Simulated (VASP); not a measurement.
# SiTe2 (P-3m1) in VASP: a series of runs

SiTe2 is run at these levels: LDA; tasks: relaxation of cell and atoms, single point.

Everything below comes from runs of VASP 6.6.1. Logs are shortened: lines on timing, memory, paths and dates and some standing lists are left out, and cuts for length are marked.

## 1. The cell of the first run

The structure is trigonal, space group P-3m1 (No. 164). The conventional cell has a = 4.000 Å, b = 4.000 Å, c = 6.400 Å, α = 90.00°, β = 90.00°, γ = 120.00°. Within 3.7 Å of Si (site symmetry -3m) lie 6 Te at 2.81 Å. Within 3.7 Å of Te (site symmetry 3m) lie 3 Si at 2.81 Å.

## 2. Relaxation of cell and atoms, LDA, target pressure 20 GPa, at which the enthalpy is minimised

File INCAR:

```
SYSTEM = SiTe2
  ALGO = Normal
  EDIFF = 1E-7
  EDIFFG = -0.02
  ENCUT = 500
  GGA_COMPAT = .FALSE.
  IBRION = 2
  ISIF = 3
  ISMEAR = 0
  LASPH = .TRUE.
  LCHARG = .FALSE.
  LREAL = .FALSE.
  LWAVE = .FALSE.
  NELM = 120
  NELMIN = 4
  NSW = 60
  PREC = Accurate
  PSTRESS = 200.0
  SIGMA = 0.01
```

File KPOINTS:

```
k-points
0
G
  6 6 3
  0 0 0
```

File POSCAR:

```
SiTe2
1.0
    4.0000000000      0.0000000000      0.0000000000
   -2.0000000000      3.4641016151      0.0000000000
    0.0000000000      0.0000000000      6.4000000000
Si Te
1 2
Direct
    0.0000000000      0.0000000000      0.0000000000
    0.3333333333      0.6666666667      0.2500000000
    0.6666666667      0.3333333333      0.7500000000
```

Potentials or basis: VASP PAW LDA potentials, release 64 (Si, Te).

Launch:

```bash
$ cat potpaw_LDA.64/Si/POTCAR potpaw_LDA.64/Te/POTCAR > POTCAR
$ mpirun -np 1 vasp_std > vasp.out
```

OUTCAR:

```text
SYSTEM = SiTe2
   EDIFF = 1E-7
   EDIFFG = -0.02
   ENCUT = 500
   IBRION = 2
   ISIF = 3
   ISMEAR = 0
   LASPH = .TRUE.
   LREAL = .FALSE.
   NELM = 120
   NELMIN = 4
   NSW = 60
   PREC = Accurate
   PSTRESS = 200.0

 ion  position               nearest neighbor table
   1  0.000  0.000  0.000-   2 2.81   3 2.81   2 2.81   3 2.81   3 2.81   2 2.81
   2  0.333  0.667  0.250-   1 2.81   1 2.81   1 2.81
   3  0.667  0.333  0.750-   1 2.81   1 2.81   1 2.81

  LATTYP: Found a hexagonal cell.
 ALAT       =     4.0000000000
 C/A-ratio  =     1.6000000000

  Lattice vectors:

 A1 = (   4.0000000000,   0.0000000000,   0.0000000000)
 A2 = (  -2.0000000000,   3.4641016151,   0.0000000000)
 A3 = (   0.0000000000,   0.0000000000,   6.4000000000)

Analysis of symmetry for initial positions (statically):
=====================================================================
 Subroutine PRICEL returns:
 Original cell was already a primitive cell.

 Routine SETGRP: Setting up the symmetry group for a
 hexagonal supercell.

 Subroutine GETGRP returns: Found 12 space group operations
 (whereof 12 operations were pure point group operations)
 out of a pool of 24 trial point group operations.

The static configuration has the point symmetry D_3d.

Analysis of symmetry for dynamics (positions and initial velocities):
=====================================================================
 Subroutine PRICEL returns:
 Original cell was already a primitive cell.

 Routine SETGRP: Setting up the symmetry group for a
 hexagonal supercell.

 Subroutine GETGRP returns: Found 12 space group operations
 (whereof 12 operations were pure point group operations)
 out of a pool of 24 trial point group operations.

The dynamic configuration has the point symmetry D_3d.

 Subroutine INISYM returns: Found 12 space group operations
 (whereof 12 operations are pure point group operations),
 and found     1 'primitive' translations

----------------------------------------------------------------------------------------

                                     Primitive cell

  volume of cell :      88.6810

  direct lattice vectors                    reciprocal lattice vectors
     4.000000000  0.000000000  0.000000000     0.250000000  0.144337567  0.000000000
    -2.000000000  3.464101615  0.000000000     0.000000000  0.288675135  0.000000000
     0.000000000  0.000000000  6.400000000     0.000000000  0.000000000  0.156250000

  length of vectors
     4.000000000  4.000000000  6.400000000     0.288675135  0.288675135  0.156250000

  position of ions in fractional coordinates (direct lattice)
     0.000000000  0.000000000  0.000000000
     0.333333333  0.666666667  0.250000000
     0.666666667  0.333333333  0.750000000

  ion indices of the primitive-cell ions
   primitive index   ion index
                 1           1
                 2           2
                 3           3

----------------------------------------------------------------------------------------

 KPOINTS: k-points

Automatic generation of k-mesh.
 Grid dimensions read from file:
 generate k-points for:    6    6    3

 Generating k-lattice:

  Cartesian coordinates                     Fractional coordinates (reciprocal lattice)
     0.041666667  0.024056261  0.000000000     0.166666667 -0.000000000  0.000000000
     0.000000000  0.048112522  0.000000000     0.000000000  0.166666667  0.000000000
     0.000000000  0.000000000  0.052083333     0.000000000  0.000000000  0.333333333

  Length of vectors
     0.048112522  0.048112522  0.052083333

  Shift w.r.t. Gamma in fractional coordinates (k-lattice)
     0.000000000  0.000000000  0.000000000

 Subroutine IBZKPT returns following result:
 ===========================================

 Found     17 irreducible k-points:

 Following reciprocal coordinates:
            Coordinates               Weight
  0.000000  0.000000  0.000000      1.000000
  0.166667  0.000000  0.000000      6.000000
  0.333333 -0.000000  0.000000      6.000000
  0.500000  0.000000  0.000000      3.000000
  0.166667  0.166667  0.000000      6.000000
  0.333333  0.166667  0.000000     12.000000
[... 9 lines left out ...]
 -0.166667  0.500000  0.333333     12.000000
  0.333333  0.333333  0.333333      4.000000
   k-points           NKPTS =     17   k-points in BZ     NKDIM =     17   number of bands    NBANDS=     12
   number of dos      NEDOS =    301   number of ions     NIONS =      3
   total plane-waves  NPLWV =  43200
   dimension x,y,z NGX =    30 NGY =   30 NGZ =   48
   dimension x,y,z NGXF=    60 NGYF=   60 NGZF=   96
   ions per type =               1   2
   NGX,Y,Z   is equivalent  to a cutoff of  12.47, 12.47, 12.47 a.u.
   NGXF,Y,Z  is equivalent  to a cutoff of  24.94, 24.94, 24.94 a.u.
 SYSTEM =  SiTe2
   PREC   = accura    normal or accurate (medium, high low for compatibility)
   ISTART =      0    job   : 0-new  1-cont  2-samecut
   ICHARG =      2    charge: 1-file 2-atom 10-const
   ISPIN  =      1    spin polarized calculation?
   LNONCOLLINEAR =      F non collinear calculations
   LSORBIT =      F    spin-orbit coupling
   LASPH  =      T    aspherical Exc in radial PAW
   ENCUT  =  500.0 eV  36.75 Ry    6.06 a.u.   7.29  7.29 11.67*2*pi/ulx,y,z
   NELM   =    120;   NELMIN=  4; NELMDL= -5     # of ELM steps
   EDIFF  = 0.1E-06   stopping-criterion for ELM
   LREAL  =      F    real-space projection
   EDIFFG = -.2E-01   stopping-criterion for IOM
   NSW    =     60    number of steps for IOM
   IBRION =      2    ionic relax: 0-MD 1-quasi-New 2-CG
   NFREE  =      1    steps in history (QN), initial steepest desc. (CG)
   ISIF   =      3    stress and relaxation
   ISYM   =      2    0-nonsym 1-usesym 2-fastsym
   POTIM  = 0.5000    time-step for ionic-motion
   TEBEG  =    0.0;   TEEND  =   0.0 temperature during run
   PSTRESS=  200.0 pullay stress
   NELECT =      16.0000    total number of electrons
   NUPDOWN=      -1.0000    fix difference up-down
   EMIN   =  10.00;   EMAX   =-10.00  energy-range for DOS
   EFERMI =   0.00;   METHOD = LEGACY
   ISMEAR =     0;   SIGMA  =   0.01  broadening in eV -4-tet -1-fermi 0-gaus
   EFERMI_NEDOS =   21; number of points for ismear=-14 and -15
   IALGO  =     38    algorithm
   IMIX   =      4    mixing-type and parameters
     AMIX     =   0.40;   BMIX     =  1.00
     AMIX_MAG =   1.60;   BMIX_MAG =  1.00
  volume/ion in A,a.u.               =      29.56       199.48
  Fermi-wavevector in a.u.,A,eV,Ry     =   0.925063  1.748116 11.643070  0.855741
  Thomas-Fermi vector in A             =   2.050877
   LORBIT       =      0    0 simple, 1 ext, 2 COOP (PROOUT), +10 PAW based schemes
   GGA     = CA    functional components
   LHFCALC =     F    Hartree Fock is set to
   AEXX    =    0.0000 exact exchange contribution
   IVDW    =     0    specifies the selected vdW correction
   LEPSILON=     F    determine dielectric tensor
   LRPA    =     F    only Hartree local field effects (RPA)
 conjugate gradient relaxation of ions
 non-spin polarized calculation
 Gauss-broadening in eV      SIGMA  =   0.01
  energy-cutoff  :      500.00
  volume of cell :       88.68
 maximum number of plane-waves:      2297
 NGX is ok and might be reduce to    30

--------------------------------------- Ionic step        1  -------------------------------------------

 number of electron      16.0000001 magnetization

 Free energy of the ion-electron system (eV)
  ---------------------------------------------------
  ext. energy  EPLUGINS =         0.00000000
  ---------------------------------------------------
  free energy    TOTEN  =       -13.20682830 eV

  energy without entropy =      -13.20672343  energy(sigma->0) =      -13.20677586

 E-fermi :   5.2819     XC(G=0):  -9.3678

 val. band max:        5.2269476460   @ k =   0.1667   0.0000   0.3333
 cond. band min:       5.2819343366   @ k =   0.3333   0.3333   0.0000
 fundamental gap:      0.0549866906
 Fermi energy:         5.2819274904

 k-point     1 :       0.0000    0.0000    0.0000
  band No.  band energies     occupation
      1      -7.4893      2.00000
      2      -5.4809      2.00000
      3      -1.0618      2.00000
      4       4.4654      2.00000
      5       4.4654      2.00000
      6       4.8615      2.00000
      7       4.8615      2.00000
      8       5.3405      0.00000
      9       5.3725      0.00000
     10       7.8070      0.00000
     11       8.3605      0.00000
     12       8.3605      0.00000
[... 346 lines left out ...]
  FREE ENERGIE OF THE ION-ELECTRON SYSTEM (eV)
  ---------------------------------------------------
  free  energy   TOTEN  =       -13.0395748175 eV

  energy  without entropy=      -13.0392891465  energy(sigma->0) =      -13.03943198

  enthalpy is  TOTEN    =        -4.6689170635 eV   P V=        8.3706577541

 E-fermi :   9.5810     XC(G=0): -10.7241

 val. band max:        9.4208743660   @ k =   0.1667   0.1667   0.0000
 cond. band min:       9.5840363076   @ k =   0.1667   0.0000   0.3333
 fundamental gap:      0.1631619416
 Fermi energy:         9.5809906056

 k-point     1 :       0.0000    0.0000    0.0000
  band No.  band energies     occupation
      1      -5.9674      2.00000
      2      -2.6017      2.00000
      3       1.6964      2.00000
      4       8.4863      2.00000
      5       8.4863      2.00000
      6       8.9561      2.00000
      7       8.9561      2.00000
      8      10.1570      0.00000
      9      11.4856      0.00000
     10      12.9245      0.00000
     11      13.5235      0.00000
     12      13.5235      0.00000
[... 226 lines left out ...]
 k-point    17 :       0.3333    0.3333    0.3333
  band No.  band energies     occupation
      1      -1.9433      2.00000
      2      -1.9433      2.00000
      3       0.1656      2.00000
      4       3.5184      2.00000
      5       3.5184      2.00000
      6       3.9581      2.00000
      7       8.3879      2.00000
      8       8.3879      2.00000
      9      10.8472      0.00000
     10      13.9526      0.00000
     11      13.9526      0.00000
     12      14.4658      0.00000

[... ionic steps 4 to 15 ...]

--------------------------------------- Ionic step       16  -------------------------------------------

 number of electron      16.0000001 magnetization

------------------------ aborting loop because EDIFF is reached ----------------------------------------

  FORCE on cell =-STRESS in cart. coord.  units (eV):
  Direction    XX          YY          ZZ          XY          YZ          ZX
  --------------------------------------------------------------------------------------
  -------------------------------------------------------------------------------------
  Total        7.4026874      7.4026874      7.4433306      0.0000000      0.0000000     -0.0000000
  in kB      196.7732802    196.7732802    197.8536303      0.0000000      0.0000000     -0.0000000
  external PRESSURE =      -2.8666031 kB  Pullay stress =     200.0000000 kB
[... 63 lines left out ...]
  enthalpy is  TOTEN    =        -5.2095114526 eV   P V=        7.4918924369

--------------------------------------- Ionic step       18  -------------------------------------------

 number of electron      16.0000001 magnetization

 Free energy of the ion-electron system (eV)
  ---------------------------------------------------
  ext. energy  EPLUGINS =         0.00000000
  ---------------------------------------------------
  free energy    TOTEN  =       -12.71944459 eV

  energy without entropy =      -12.71927815  energy(sigma->0) =      -12.71936137

 E-fermi :  10.9018     XC(G=0): -11.1234

 val. band max:       10.8970058912   @ k =   0.3333   0.3333   0.3333
 cond. band min:      11.0022109318   @ k =   0.3333  -0.0000   0.0000
 fundamental gap:      0.1052050406
 Fermi energy:        10.9017752539

 k-point     1 :       0.0000    0.0000    0.0000
  band No.  band energies     occupation
      1      -4.9305      2.00000
      2      -1.6622      2.00000
      3       1.3703      2.00000
      4      10.5565      2.00000
      5      10.5565      2.00000
      6      10.6493      2.00000
      7      10.6493      2.00000
      8      11.3482      0.00000
      9      13.2737      0.00000
     10      14.9066      0.00000
     11      14.9066      0.00000
     12      15.6389      0.00000
[... 268 lines left out ...]
  FREE ENERGIE OF THE ION-ELECTRON SYSTEM (eV)
  ---------------------------------------------------
  free  energy   TOTEN  =       -12.7194445917 eV

  energy  without entropy=      -12.7192781458  energy(sigma->0) =      -12.71936137

  enthalpy is  TOTEN    =        -5.2096978508 eV   P V=        7.5097467409

 reached required accuracy - stopping structural energy minimisation
```

Run time: 4.7 min. Hardware: 1 thread of Intel Xeon 8481C, shared host; peak memory 0.19 GiB.

Results:

| Item | Value |
| --- | --- |
| Free energy | -12.7194 eV |
| Relaxed volume | 20.05 Å³/atom |
| Relaxed cell | a = 3.482 Å, b = 3.482 Å, c = 5.731 Å, α = 90.00°, β = 90.00°, γ = 120.00° |
| Space group after relaxing (to 0.1 Å) | P-3m1 (No. 164) |
| Energy change on relaxing (the run minimises the enthalpy) | +162.5 meV/atom |
| Ionic steps | 18 |
| Pressure after relaxing | 20.0 GPa |
| Band gap on the k mesh | zero (bands 8 and 9 overlap by 2.73 eV) |

Forces in eV/Å, atoms in the order of the input:
```
Si   0.000  0.000  0.000
Te   0.000  0.000 -0.002
Te   0.000  0.000  0.002
```

The path:
| step | energy change (eV) | largest force (eV/Å) | pressure (GPa) | volume (Å³) |
| --- | --- | --- | --- | --- |
| 1 | 0.0000 | 0.2495 | -6.39 | 88.68 |
| 2 | 12.7781 | 13.4209 | 198.02 | 39.71 |
| 3 | 0.1673 | 1.9160 | 14.02 | 67.06 |
| 4 | 0.3320 | 2.2093 | 17.38 | 65.38 |
| 5 | 0.4662 | 2.4264 | 19.93 | 64.23 |
| 6 | 0.4321 | 0.8422 | 20.37 | 61.82 |
| 7 | 0.4845 | 0.9035 | 20.97 | 60.87 |
| 8 | 0.6606 | 0.1102 | 22.65 | 58.99 |
| 9 | 0.6127 | 0.3302 | 22.16 | 59.36 |
| 10 | 0.6257 | 0.2860 | 22.29 | 59.25 |
| 11 | 0.3090 | 0.2316 | 15.90 | 61.77 |
| 12 | 0.4458 | 0.0274 | 18.85 | 60.55 |
| 13 | 0.5011 | 0.1106 | 20.45 | 60.07 |
| 14 | 0.4712 | 0.0155 | 19.66 | 60.29 |
| 15 | 0.4767 | 0.0144 | 19.80 | 60.25 |
| 16 | 0.4732 | 0.0152 | 19.71 | 60.27 |
| 17 | 0.5054 | 0.0145 | 20.37 | 60.02 |
| 18 | 0.4874 | 0.0020 | 20.00 | 60.16 |

Final structure:
```cif
data_structure
_symmetry_space_group_name_H-M 'P 1'
_symmetry_Int_Tables_number 1
_cell_length_a 3.4815
_cell_length_b 3.4815
_cell_length_c 5.7312
_cell_angle_alpha 90.000
_cell_angle_beta 90.000
_cell_angle_gamma 120.000
_cell_volume 60.16
loop_
_atom_site_label
_atom_site_type_symbol
_atom_site_fract_x
_atom_site_fract_y
_atom_site_fract_z
_atom_site_occupancy
Si1 Si 0.00000 0.00000 0.00000 1
Te1 Te 0.33333 0.66667 0.28883 1
Te2 Te 0.66667 0.33333 0.71117 1
```

Caveat: the cell is relaxed towards a set pressure, so the run minimises the enthalpy, not the energy; the volume moved by over 15 % at a fixed basis, so the end points are rough; spin-orbit coupling is left out, which moves the levels of the heavy elements.

## 3. Single point, LDA

This run uses another cell than the first one, of 21.75 Å³/atom.

File INCAR:

```
PREC = Accurate ; ENCUT = 500
EDIFF = 1E-6 ; ISMEAR = 0
SIGMA = 0.01 ; LREAL = False
LASPH = True ; NELM = 120
ALGO = Normal ; ISIF = 2
LWAVE = False ; LCHARG = True
GGA = CA ; LELF = True
LVHAR = True ; NBANDS = 15
GGA_COMPAT = False
```

File KPOINTS:

```
regular mesh
0
Gamma
  6 6 3
```

File POSCAR:

```
SiTe2
1.0
    3.5966638761      0.0000000000      0.0000000000
   -1.7983319381      3.1148022856      0.0000000000
    0.0000000000      0.0000000000      5.8240042691
Si Te
1 2
Direct
    0.0000000000      0.0000000000      0.0000000000
    0.3333333333      0.6666666667      0.2824405105
    0.6666666667      0.3333333333      0.7175594895
```

Potentials or basis: VASP PAW LDA potentials, release 64 (Si, Te).

Launch:

```bash
$ cat potpaw_LDA.64/Si/POTCAR potpaw_LDA.64/Te/POTCAR > POTCAR
$ mpirun -np 1 vasp_std > vasp.out
```

Run time: 14 s. Hardware: 1 thread of AMD EPYC (Zen 3), shared host; peak memory 0.12 GiB.

Results (log left out):

- Free energy: -13.1922 eV
- Pressure: 10.3 GPa
- Largest force: 0.041 eV/Å
- Band gap on the k mesh: zero (bands 8 and 9 overlap by 2.03 eV)

Forces on the atoms (eV/Å):
```
Si   0.000  0.000  0.000
Te   0.000  0.000  0.041
Te   0.000  0.000 -0.041
```

Stress tensor (GPa, compression positive):
```
10.25  0.00  0.00
 0.00 10.25  0.00
 0.00  0.00 10.39
```

Levels at points of the mesh, in eV from the Fermi level:
```tsv
k point	band 6	band 7	band 8	band 9	band 10	band 11
(0.00, 0.00, 0.00)	-0.44	-0.44	0.33	1.70	3.71	3.71
(0.50, 0.00, 0.00)	-4.06	-3.45	-0.28	0.52	2.84	2.93
```

Caveat: the cell stands under pressure; spin-orbit coupling is left out, which moves the levels of the heavy elements.

The gap in the log of VASP goes by the Fermi energy; the results here count the filled bands.